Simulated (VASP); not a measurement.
Here is a VASP 6.6.1 calculation.

The input POSCAR:

```
ZnO
1.0
    3.2353408598      0.0000000000      0.0000000000
   -1.6176704299      2.8018873745      0.0000000000
    0.0000000000      0.0000000000      5.2109518167
Zn O
2 2
Direct
    0.3333333333      0.6666666667     -0.0023477537
    0.6666666667      0.3333333333      0.4976522463
    0.3333333333      0.6666666667      0.3773477537
    0.6666666667      0.3333333333      0.8773477537
```

Contents of INCAR.step1:

```
ALGO = Normal ; EDIFF = 1E-5
ENCUT = 660 ; GGA = PE
GGA_COMPAT = F ; ISMEAR = 0
LASPH = T ; LCHARG = F
LREAL = F ; LWAVE = T
NBANDS = 26 ; NELM = 120
PREC = Accurate ; SIGMA = 0.01
```

INCAR.step2

```
ALGO = Normal ; EDIFF = 1E-6
ENCUT = 660 ; GGA_COMPAT = F
ISIF = 2 ; ISMEAR = 0
ISTART = 1 ; LASPH = T
LCHARG = F ; LMIXTAU = T
LREAL = F ; LWAVE = F
METAGGA = R2SCAN ; NBANDS = 26
NELM = 120 ; PREC = Accurate
SIGMA = 0.01
```

File KPOINTS:

```
k-points
0
Gamma
  3 3 3
```

Potentials or basis: VASP PAW PBE potentials, release 64 (Zn, O).

Launch:

```console
$ cat potpaw_PBE.64/Zn/POTCAR potpaw_PBE.64/O/POTCAR > POTCAR
$ cp INCAR.step1 INCAR
$ mpirun -np 1 vasp_std > vasp.out
$ cp INCAR.step2 INCAR
$ mpirun -np 1 vasp_std > vasp.out
```

Q: Predict the band gap on the k mesh.

A: 1.21 eV.

Q: What does it give for the largest force?

A: 0.019 eV/Å.

Q: Predict the pressure.

A: 1.0 GPa.

Forces in eV/Å, atoms in the order of the input:
```
Zn   0.000  0.000  0.019
Zn   0.000  0.000  0.019
O    0.000  0.000 -0.019
O    0.000  0.000 -0.019
```

Caveat: the k points lie up to 0.75 Å⁻¹ apart; the PAW data sets were made with another functional, which shifts forces and pressure a little.

The r2SCAN single point behind this (4 atoms in its input) took 63 s (wall time) on one MPI rank of Intel Xeon 8481C. The host was shared with other jobs, which can slow a run.
